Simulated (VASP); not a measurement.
La3AlN4:

```
Al La N
1.0
     3.92225    0.00000    0.00000
    -1.96112    3.39676    0.00000
     0.00000    0.00000   12.81005
Al La N
1 3 4
Cartesian
  0.0000 2.2645 0.0000
  0.0000 2.2645 6.4050
  1.9611 1.1323 3.2025
  1.9611 1.1323 9.6075
  0.0000 2.2645 2.4019
  0.0000 2.2645 8.8069
  1.9611 1.1323 5.6044
  1.9611 1.1323 12.0094
```

| Quantity | Value |
| --- | --- |
| Program | VASP 6.6.1 |
| Task | relaxation of cell and atoms |
| Functional | PBE |
| Potentials or basis | VASP PAW PBE potentials, release 64 (Al, La, N) |
| Cutoff | 600 eV |
| k mesh | 12 × 12 × 2 |
| Occupations | fermi-dirac, width 0.02 eV |
| Spin | no spin polarisation |

At the start: pressure -4.8 GPa; volume 21.33 Å³/atom.

Problem. How do energy, volume and symmetry change on relaxing?

Solution. Over 32 steps the energy falls by 223.6 meV/atom and the volume is 19.45 Å³/atom (-8.8 %); space group P3m1 (No. 156, to 0.1 Å) before and after.

The path:
```
step  energy change (eV)  largest force (eV/Å)  pressure (GPa)  volume (Å³)
   1              0.0000                1.9513           -4.83       170.67
   2             -0.6442                2.2058            2.16       155.26
   3             -0.6952                2.3262            6.23       149.06
   4             -1.0647                1.4877            6.28       148.00
   5             -1.2390                1.9242            7.76       146.33
   6             -1.2596                1.2466            7.08       146.85
   7             -1.5538                0.8552            1.06       154.52
   8             -1.5863                0.8596           -1.48       158.40
   9             -1.6452                0.6538           -1.28       158.00
  10             -1.7532                0.4140           -0.55       156.80
  11             -1.6160                1.5582            1.61       154.42
  12             -1.7656                0.4114           -0.19       156.31
  13             -1.7834                0.2209            0.19       155.67
  14             -1.7839                0.2676            0.26       155.54
  15             -1.7865                0.1428           -0.21       156.02
  16             -1.7869                0.0934           -0.10       155.90
  17             -1.7880                0.0790           -0.02       155.73
  18             -1.7884                0.0760            0.05       155.61
  19             -1.7884                0.0744            0.08       155.54
  20             -1.7887                0.0431           -0.01       155.71
  21             -1.7887                0.0352           -0.01       155.69
  22             -1.7889                0.0221           -0.05       155.73
  23             -1.7889                0.0206           -0.06       155.74
  24             -1.7889                0.0326           -0.11       155.77
  25             -1.7889                0.0212           -0.05       155.75
  26             -1.7890                0.0124            0.03       155.59
  27             -1.7890                0.0113            0.02       155.62
  28             -1.7890                0.0103            0.01       155.64
  29             -1.7890                0.0089            0.00       155.64
  30             -1.7890                0.0094           -0.01       155.63
  31             -1.7890                0.0104           -0.01       155.62
  32             -1.7890                0.0046            0.02       155.58
```

Final structure:
```
Al La N
1.0
     3.85984    0.00000    0.00000
    -1.92992    3.34272    0.00000
     0.00000    0.00000   12.05861
Al La N
1 3 4
Direct
  0.33333 0.66667 0.00849
  0.33333 0.66667 0.49351
  0.66667 0.33333 0.21758
  0.66667 0.33333 0.76818
  0.33333 0.66667 0.16083
  0.33333 0.66667 0.70015
  0.66667 0.33333 0.42632
  0.66667 0.33333 0.97494
```

The PBE cell relaxation behind this (8 atoms in its input) took 74 min of wall time on one MPI rank of AMD EPYC 9R45 (Zen 5). The command was `mpirun -np 1 vasp_std > vasp.out`. The host was shared, so the time is rough.
